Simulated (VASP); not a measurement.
# ZrO2 (Fm-3m) in VASP: settings compared, part 2 of 2

VASP 6.6.1.

## Step 4: Single point, PBE+D4

INCAR reads:

```
SYSTEM = ZrO2
PREC     = Accurate       ! precision mode
ENCUT    = 600            ! plane-wave cutoff, eV
EDIFF    = 1E-6           ! SCF threshold, eV
ISMEAR   = -1             ! smearing method
SIGMA    = 0.05           ! smearing width, eV
LREAL    = .False.        ! projectors in reciprocal space
LASPH    = .True.         ! aspherical terms in the spheres
NELM     = 120            ! most SCF steps
ALGO     = Normal         ! electronic algorithm
ISIF     = 2              ! what is computed and relaxed
LWAVE    = .False.        ! write WAVECAR
LCHARG   = .True.         ! write CHGCAR
GGA      = PE             ! functional
IVDW     = 13             ! dispersion correction
LELF     = .True.         ! ELF
LVHAR    = .True.       
NBANDS   = 19             ! bands
GGA_COMPAT= .False.
```

KPOINTS reads:

```
Automatic mesh
0
Gamma
  9 9 9
  0 0 0
```

POSCAR reads:

```
ZrO2
1.0
    0.0000000000      2.5446062589      2.5446062589
    2.5446062589      0.0000000000      2.5446062589
    2.5446062589      2.5446062589      0.0000000000
Zr O
1 2
Direct
    0.0000000000      0.0000000000      0.0000000000
    0.7500000000      0.7500000000      0.7500000000
    0.2500000000      0.2500000000      0.2500000000
```

Potentials or basis: VASP PAW PBE potentials, release 64 (Zr_sv, O).

Command:

```
$ cat potpaw_PBE.64/Zr_sv/POTCAR potpaw_PBE.64/O/POTCAR > POTCAR
$ mpirun -np 1 vasp_std > vasp.out
```

OUTCAR:

```text
SYSTEM = ZrO2
   PREC = Accurate
   ENCUT = 600
   EDIFF = 1E-6
   ISMEAR = -1
   LREAL = .False.
   LASPH = .True.
   NELM = 120
   ISIF = 2
   GGA = PE
   IVDW = 13

 ion  position               nearest neighbor table
   1  0.000  0.000  0.000-   2 2.20   2 2.20   2 2.20   2 2.20   3 2.20   3 2.20   3 2.20   3 2.20

   2  0.750  0.750  0.750-   1 2.20   1 2.20   1 2.20   1 2.20
   3  0.250  0.250  0.250-   1 2.20   1 2.20   1 2.20   1 2.20

  LATTYP: Found a face centered cubic cell.
 ALAT       =     5.0892125178

  Lattice vectors:

[... 720 lines left out ...]

  Edisp (eV):   -0.62836

  FORCE on cell =-STRESS in cart. coord.  units (eV):
  Direction    XX          YY          ZZ          XY          YZ          ZX
  --------------------------------------------------------------------------------------
  -------------------------------------------------------------------------------------
  Total       0.02079     0.02079     0.02079     0.00000     0.00000     0.00000
  in kB       1.01084     1.01084     1.01084     0.00000     0.00000     0.00000
  external pressure =        1.01 kB  Pullay stress =        0.00 kB

 VOLUME and BASIS-vectors are now :
 -----------------------------------------------------------------------------
  energy-cutoff  :      600.00
  volume of cell :       32.95
      direct lattice vectors                 reciprocal lattice vectors
     0.000000000  2.544606259  2.544606259    -0.196494054  0.196494054  0.196494054
     2.544606259  0.000000000  2.544606259     0.196494054 -0.196494054  0.196494054
     2.544606259  2.544606259  0.000000000     0.196494054  0.196494054 -0.196494054

 POSITION                                       TOTAL-FORCE (eV/Angst)
 -----------------------------------------------------------------------------------
      0.00000      0.00000      0.00000        -0.000000      0.000000     -0.000000
      3.81691      3.81691      3.81691         0.000000      0.000000      0.000000
      1.27230      1.27230      1.27230        -0.000000     -0.000000     -0.000000
 -----------------------------------------------------------------------------------
    total drift:                                0.000000     -0.000000      0.000000

  FREE ENERGIE OF THE ION-ELECTRON SYSTEM (eV)
  ---------------------------------------------------
  free  energy   TOTEN  =       -29.1938040923 eV

  energy  without entropy=      -29.1938040922  energy(sigma->0) =      -29.19380409
```

OSZICAR:

```text
N       E                     dE             d eps       ncg     rms          rms(c)
DAV:   1     0.204891022175E+03    0.20489E+03   -0.15417E+04  1330   0.144E+03
DAV:   2    -0.246890704688E+02   -0.22958E+03   -0.22335E+03  1643   0.364E+02
DAV:   3    -0.346037351474E+02   -0.99147E+01   -0.98596E+01  1843   0.732E+01
DAV:   4    -0.348995925133E+02   -0.29586E+00   -0.29515E+00  1849   0.973E+00
DAV:   5    -0.349036318387E+02   -0.40393E-02   -0.40390E-02  1620   0.115E+00    0.242E+01
DAV:   6    -0.286594193606E+02    0.62442E+01   -0.23177E+01  1409   0.396E+01    0.838E+00
DAV:   7    -0.285967648706E+02    0.62654E-01   -0.98816E-01  1596   0.775E+00    0.678E+00
DAV:   8    -0.285843596311E+02    0.12405E-01   -0.36557E-01  1456   0.566E+00    0.295E+00
DAV:   9    -0.285643249466E+02    0.20035E-01   -0.57865E-02  1476   0.215E+00    0.336E-01
DAV:  10    -0.285656291338E+02   -0.13042E-02   -0.62243E-03  1550   0.744E-01    0.353E-01
DAV:  11    -0.285654116233E+02    0.21751E-03   -0.84925E-04  1456   0.296E-01    0.411E-02
DAV:  12    -0.285654512795E+02   -0.39656E-04   -0.90529E-05  1518   0.728E-02    0.602E-02
DAV:  13    -0.285654401219E+02    0.11158E-04   -0.38394E-05  1585   0.496E-02    0.659E-03
DAV:  14    -0.285654413312E+02   -0.12093E-05   -0.41298E-06  1501   0.205E-02    0.128E-02
DAV:  15    -0.285654409036E+02    0.42759E-06   -0.10379E-06  1155   0.960E-03
   1 F= -.29193804E+02 E0= -.29193804E+02  d E =-.702749E-10
```

stdout:

```text
POSCAR found type information on POSCAR ZrO
 POSCAR found :  2 types and       3 ions
 scaLAPACK will be used
 LDA part: xc-table for (Slater+PW92), standard interpolation
 POSCAR, INCAR and KPOINTS ok, starting setup
 FFT: planning ... GRIDC
 FFT: planning ... GRID_SOFT
 FFT: planning ... GRID
 WAVECAR not read
 entering main loop
```

Wall time 32 s (1 thread of Intel Xeon 8259CL, shared host); peak memory 0.18 GiB.

Results:

| Property | Result |
| --- | --- |
| Free energy | -29.1938 eV |
| Pressure | 0.1 GPa |
| Band gap on the k mesh | 3.41 eV (least direct gap 3.89 eV) |
| Dispersion energy per atom | -0.209 eV |

Levels at points of the mesh, in eV from the valence-band top:
```
           k point  band 9  band 10  band 11  band 12  band 13  band 14  band 15  band 16
(0.00, 0.00, 0.00)   -5.18    -0.48    -0.48    -0.48     3.41     3.41     6.63     9.42
```

Caveat: an odd mesh through Γ misses points on the zone boundary, where band edges can lie.

## Step 5: Summary

```csv
level,cell,smearing,gap on the mesh (eV),pressure (GPa)
PBE,"a = 3.599 Å, angles 60.0°, 3 atoms",gaussian 0.028 eV,3.40,3.8
PBE+D3(BJ),"a = 3.598 Å, angles 60.0°, 3 atoms",fermi-dirac 0.05 eV,3.41,0.1
PBE+D4,"a = 3.599 Å, angles 60.0°, 3 atoms",fermi-dirac 0.05 eV,3.41,0.1
```

Alike in all rows: task single point; potentials or basis VASP PAW PBE potentials, release 64 (Zr_sv, O); no spin polarisation; k mesh 9 × 9 × 9; cutoff (eV) 600.

On the cell as given the gap runs from 3.40 eV (PBE) to 3.41 eV (PBE+D3(BJ)). The pressure there spans 0.1 GPa (PBE+D3(BJ)) to 3.8 GPa (PBE); a positive pressure means that this level wants a larger cell, a negative one a smaller.

Caveats: an odd mesh through Γ misses points on the zone boundary, where band edges can lie; the cell stands under pressure (at least some runs).

Absolute energies hang on the potentials; compare differences alone.
